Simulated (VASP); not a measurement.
# SnS2 in VASP: single point with PBEsol

Aim: the single point of SnS2 with PBEsol.

All numbers are computed with VASP 6.6.1; they aren't measurements. Logs are shortened: lines on timing, memory, paths and dates and some standing lists are left out, and cuts for length are marked.

### 1 The cell of the first run

The cell holds a slab with vacuum, 6 atoms: a = 3.639 Å, b = 3.639 Å, c = 22.269 Å, α = 90.00°, β = 90.00°, γ = 120.00°.

### 2 Single point, PBEsol

INCAR

```
SYSTEM = SnS2
ALGO = Normal
DIPOL = 0.5 0.5 0.489
EDIFF = 1E-6
ENCUT = 400
GGA = PS
GGA_COMPAT = .FALSE.
IDIPOL = 3
ISIF = 2
ISMEAR = -1
LASPH = .TRUE.
LCHARG = .FALSE.
LDIPOL = .TRUE.
LREAL = .FALSE.
LWAVE = .FALSE.
NBANDS = 35
NELM = 120
NELMDL = -8
PREC = Accurate
SIGMA = 0.05
```

KPOINTS

```
k-points
0
G
  4 4 1
  0 0 0
```

POSCAR

```
SnS2
1.0
    3.6390000000      0.0000000000      0.0000000000
   -1.8195000000      3.1514660000      0.0000000000
    0.0000000000      0.0000000000     22.2690000000
Sn S
2 4
Direct
    0.0000000000      0.0000000000      0.2694328439
    0.0000000000      0.0000000000      0.5329381652
    0.3333333333      0.6666666667      0.3353091742
    0.6666666667      0.3333333333      0.4670618348
    0.3333333333      0.6666666667      0.5988144955
    0.6666666667      0.3333333333      0.7305671561
```

Potentials or basis: VASP PAW PBE potentials, release 64 (Sn_d, S).

Run with:

```bash
$ cat potpaw_PBE.64/Sn_d/POTCAR potpaw_PBE.64/S/POTCAR > POTCAR
$ mpirun -np 1 vasp_std > vasp.out
```

OUTCAR:

```text
SYSTEM = SnS2
   EDIFF = 1E-6
   ENCUT = 400
   GGA = PS
   ISIF = 2
   ISMEAR = -1
   LASPH = .TRUE.
   LREAL = .FALSE.
   NELM = 120
   NELMDL = -8
   PREC = Accurate

 ion  position               nearest neighbor table
   1  0.000  0.000  0.269-   3 2.56   3 2.56   3 2.56
   2  0.000  0.000  0.533-   5 2.56   4 2.56   5 2.56   5 2.56   4 2.56   4 2.56
   3  0.333  0.667  0.335-   1 2.56   1 2.56   1 2.56
   4  0.667  0.333  0.467-   2 2.56   2 2.56   2 2.56
   5  0.333  0.667  0.599-   2 2.56   2 2.56   2 2.56
   6  0.667  0.333  0.731-

  LATTYP: Found a hexagonal cell.
 ALAT       =     3.6390000000
 C/A-ratio  =     6.1195383347

  Lattice vectors:

 A1 = (   3.6390000000,   0.0000000000,   0.0000000000)
 A2 = (  -1.8195000000,   3.1514660000,   0.0000000000)
 A3 = (   0.0000000000,   0.0000000000,  22.2690000000)

Analysis of symmetry for initial positions (statically):
=====================================================================
 Subroutine PRICEL returns:
 Original cell was already a primitive cell.

 Routine SETGRP: Setting up the symmetry group for a
 hexagonal supercell.

 Subroutine GETGRP returns: Found  6 space group operations
 (whereof  6 operations were pure point group operations)
 out of a pool of 24 trial point group operations.

The static configuration has the point symmetry C_3v.

Analysis of symmetry for dynamics (positions and initial velocities):
=====================================================================
 Subroutine PRICEL returns:
 Original cell was already a primitive cell.

 Routine SETGRP: Setting up the symmetry group for a
 hexagonal supercell.

 Subroutine GETGRP returns: Found  6 space group operations
 (whereof  6 operations were pure point group operations)
 out of a pool of 24 trial point group operations.

The dynamic configuration has the point symmetry C_3v.

 Subroutine INISYM returns: Found  6 space group operations
 (whereof  6 operations are pure point group operations),
 and found     1 'primitive' translations

----------------------------------------------------------------------------------------

                                     Primitive cell

  volume of cell :     255.3850

  direct lattice vectors                    reciprocal lattice vectors
     3.639000000  0.000000000  0.000000000     0.274800769  0.158656321  0.000000000
    -1.819500000  3.151466000  0.000000000     0.000000000  0.317312641  0.000000000
     0.000000000  0.000000000 22.269000000     0.000000000  0.000000000  0.044905474

  length of vectors
     3.639000000  3.638999615 22.269000000     0.317312608  0.317312641  0.044905474

  position of ions in fractional coordinates (direct lattice)
     0.000000000  0.000000000  0.269432844
     0.000000000  0.000000000  0.532938165
     0.333333333  0.666666667  0.335309174
     0.666666667  0.333333333  0.467061835
     0.333333333  0.666666667  0.598814496
     0.666666667  0.333333333  0.730567156

  ion indices of the primitive-cell ions
   primitive index   ion index
                 1           1
                 2           2
                 3           3
                 4           4
                 5           5
                 6           6

----------------------------------------------------------------------------------------

 KPOINTS: k-points

Automatic generation of k-mesh.
 Grid dimensions read from file:
 generate k-points for:    4    4    1

 Generating k-lattice:

  Cartesian coordinates                     Fractional coordinates (reciprocal lattice)
     0.068700192  0.039664080  0.000000000     0.250000000  0.000000000  0.000000000
     0.000000000  0.079328160  0.000000000     0.000000000  0.250000000  0.000000000
     0.000000000  0.000000000  0.044905474     0.000000000  0.000000000  1.000000000

  Length of vectors
     0.079328152  0.079328160  0.044905474

  Shift w.r.t. Gamma in fractional coordinates (k-lattice)
     0.000000000  0.000000000  0.000000000

 Subroutine IBZKPT returns following result:
 ===========================================

 Found      4 irreducible k-points:

 Following reciprocal coordinates:
            Coordinates               Weight
  0.000000  0.000000  0.000000      1.000000
  0.250000  0.000000  0.000000      6.000000
  0.500000  0.000000  0.000000      3.000000
  0.250000  0.250000  0.000000      6.000000
   k-points           NKPTS =      4   k-points in BZ     NKDIM =      4   number of bands    NBANDS=     35
   number of dos      NEDOS =    301   number of ions     NIONS =      6
   total plane-waves  NPLWV =  86400
   dimension x,y,z NGX =    24 NGY =   24 NGZ =  150
   dimension x,y,z NGXF=    48 NGYF=   48 NGZF=  300
   ions per type =               2   4
   NGX,Y,Z   is equivalent  to a cutoff of  10.96, 10.96, 11.20 a.u.
   NGXF,Y,Z  is equivalent  to a cutoff of  21.93, 21.93, 22.40 a.u.
 SYSTEM =  SnS2
   PREC   = accura    normal or accurate (medium, high low for compatibility)
   ISTART =      0    job   : 0-new  1-cont  2-samecut
   ICHARG =      2    charge: 1-file 2-atom 10-const
   ISPIN  =      1    spin polarized calculation?
   LNONCOLLINEAR =      F non collinear calculations
   LSORBIT =      F    spin-orbit coupling
   LASPH  =      T    aspherical Exc in radial PAW
   ENCUT  =  400.0 eV  29.40 Ry    5.42 a.u.   5.93  5.93 36.32*2*pi/ulx,y,z
   NELM   =    120;   NELMIN=  2; NELMDL= -8     # of ELM steps
   EDIFF  = 0.1E-05   stopping-criterion for ELM
   LREAL  =      F    real-space projection
   EDIFFG = 0.1E-04   stopping-criterion for IOM
   NSW    =      0    number of steps for IOM
   IBRION =     -1    ionic relax: 0-MD 1-quasi-New 2-CG
   NFREE  =      0    steps in history (QN), initial steepest desc. (CG)
   ISIF   =      2    stress and relaxation
   ISYM   =      2    0-nonsym 1-usesym 2-fastsym
   POTIM  = 0.5000    time-step for ionic-motion
   TEBEG  =    0.0;   TEEND  =   0.0 temperature during run
   PSTRESS=    0.0 pullay stress
   NELECT =      52.0000    total number of electrons
   NUPDOWN=      -1.0000    fix difference up-down
   EMIN   =  10.00;   EMAX   =-10.00  energy-range for DOS
   EFERMI =   0.00;   METHOD = LEGACY
   ISMEAR =    -1;   SIGMA  =   0.05  broadening in eV -4-tet -1-fermi 0-gaus
   EFERMI_NEDOS =   21; number of points for ismear=-14 and -15
   IALGO  =     38    algorithm
   IMIX   =      4    mixing-type and parameters
     AMIX     =   0.40;   BMIX     =  1.00
     AMIX_MAG =   1.60;   BMIX_MAG =  1.00
  volume/ion in A,a.u.               =      42.56       287.24
  Fermi-wavevector in a.u.,A,eV,Ry     =   0.963114  1.820021 12.620596  0.927588
  Thomas-Fermi vector in A             =   2.092631
   LORBIT       =      0    0 simple, 1 ext, 2 COOP (PROOUT), +10 PAW based schemes
   GGA     = PS    functional components
   LHFCALC =     F    Hartree Fock is set to
   AEXX    =    0.0000 exact exchange contribution
   IVDW    =     0    specifies the selected vdW correction
   LEPSILON=     F    determine dielectric tensor
   LRPA    =     F    only Hartree local field effects (RPA)
 non-spin polarized calculation
  energy-cutoff  :      400.00
  volume of cell :      255.39
 maximum number of plane-waves:      4652
 NGX is ok and might be reduce to    24
   NGX = 11   NGY = 11   NGZ = 73

 number of electron      51.9999995 magnetization

 dipolmoment           0.000000      0.000000      0.123406 electrons x Angstroem

 Free energy of the ion-electron system (eV)
  ---------------------------------------------------
  ext. energy  EPLUGINS =         0.00000000
  ---------------------------------------------------
  free energy    TOTEN  =       -24.85493316 eV

  energy without entropy =      -24.80308699  energy(sigma->0) =      -24.82901007

 E-fermi :  -0.2370     XC(G=0):  -6.0753

 val. band max:       -0.2843963112   @ k =   0.2500   0.0000   0.0000
 cond. band min:      -0.2301554239   @ k =   0.2500   0.2500   0.0000
 fundamental gap:      0.0542408874
 Fermi energy:        -0.2369742821

 k-point     1 :       0.0000    0.0000    0.0000
  band No.  band energies     occupation
      1     -21.4181      2.00000
      2     -21.4181      2.00000
      3     -21.3764      2.00000
      4     -21.3451      2.00000
      5     -21.3451      2.00000
      6     -20.9820      2.00000
[... 27 lines left out ...]
     34       5.0390      0.00000
     35       5.0390      0.00000

 k-point     2 :       0.2500    0.0000    0.0000
  band No.  band energies     occupation
      1     -21.4589      2.00000
      2     -21.3925      2.00000
      3     -21.3691      2.00000
      4     -21.3439      2.00000
      5     -21.3349      2.00000
      6     -20.9997      2.00000
[... 27 lines left out ...]
     34       5.7219      0.00000
     35       5.7861      0.00000

 k-point     3 :       0.5000    0.0000    0.0000
  band No.  band energies     occupation
      1     -21.5045      2.00000
      2     -21.3858      2.00000
      3     -21.3858      2.00000
      4     -21.3138      2.00000
      5     -21.3053      2.00000
      6     -21.0217      2.00000
[... 27 lines left out ...]
     34       5.6862      0.00000
     35       5.9610      0.00000

 k-point     4 :       0.2500    0.2500    0.0000
  band No.  band energies     occupation
      1     -21.4696      2.00000
      2     -21.4135      2.00000
      3     -21.3614      2.00000
      4     -21.3413      2.00000
      5     -21.3110      2.00000
      6     -20.9972      2.00000
[... 27 lines left out ...]
     34       6.3433      0.00000
     35       6.8030      0.00000

------------------------ aborting loop because EDIFF is reached ----------------------------------------

 vacuum level on the upper side and lower side of the slab       (xc-potential included)         0.664        -1.206

  FORCE on cell =-STRESS in cart. coord.  units (eV):
  Direction    XX          YY          ZZ          XY          YZ          ZX
  --------------------------------------------------------------------------------------
  -------------------------------------------------------------------------------------
  Total       -1.4346741     -1.4346737     -0.0857522      0.0000000      0.0000000      0.0000000
  in kB       -9.0005377     -9.0005352     -0.5379727      0.0000000      0.0000000      0.0000000
  external PRESSURE =      -6.1796818 kB  Pullay stress =       0.0000000 kB

 VOLUME and BASIS-vectors are now :
 -----------------------------------------------------------------------------
  energy-cutoff  :      400.00
  volume of cell :      255.39
      direct lattice vectors                 reciprocal lattice vectors
     3.639000000  0.000000000  0.000000000     0.274800769  0.158656321  0.000000000
    -1.819500000  3.151466000  0.000000000     0.000000000  0.317312641  0.000000000
     0.000000000  0.000000000 22.269000000     0.000000000  0.000000000  0.044905474

 POSITION                                       TOTAL-FORCE (eV/Angst)
 -----------------------------------------------------------------------------------
      0.00000      0.00000      6.00000        -0.000000     -0.000000     -0.184450
      0.00000      0.00000     11.86800         0.000000      0.000000      0.062257
     -0.00000      2.10098      7.46700        -0.000000      0.000000      0.156824
      1.81950      1.05049     10.40100         0.000000     -0.000000     -0.135780
     -0.00000      2.10098     13.33500         0.000000     -0.000000      0.361824
      1.81950      1.05049     16.26900         0.000000      0.000000     -0.260675
 -----------------------------------------------------------------------------------
    total drift:                               -0.000000     -0.000001     -0.000101

  FREE ENERGIE OF THE ION-ELECTRON SYSTEM (eV)
  ---------------------------------------------------
  free  energy   TOTEN  =       -24.8549331551 eV

  energy  without entropy=      -24.8030869913  energy(sigma->0) =      -24.82901007

 vacuum level on the upper side and lower side of the slab         6.606         4.687
```

It took 76 s on 1 thread of Intel Xeon (Emerald Rapids), shared host; peak memory 0.27 GiB.

What came out:

```yaml
Free_energy: -24.8549 eV
Largest_force: 0.362 eV/Å
Band_gap_on_the_k_mesh: zero (bands 26 and 27 overlap by 0.95 eV)
```

Forces in eV/Å, atoms in the order of the input:
```
Sn   0.000  0.000 -0.184
Sn   0.000  0.000  0.062
S    0.000  0.000  0.157
S    0.000  0.000 -0.136
S    0.000  0.000  0.362
S    0.000  0.000 -0.261
```

Caveat: the k points lie up to 0.50 Å⁻¹ apart, too coarse for converged energies and pressures of a metal; the PAW data sets were made with another functional, which shifts forces and pressure a little; spin-orbit coupling is left out, which moves the levels of the heavy elements.

The gap in the log of VASP goes by the Fermi energy; the results here count the filled bands.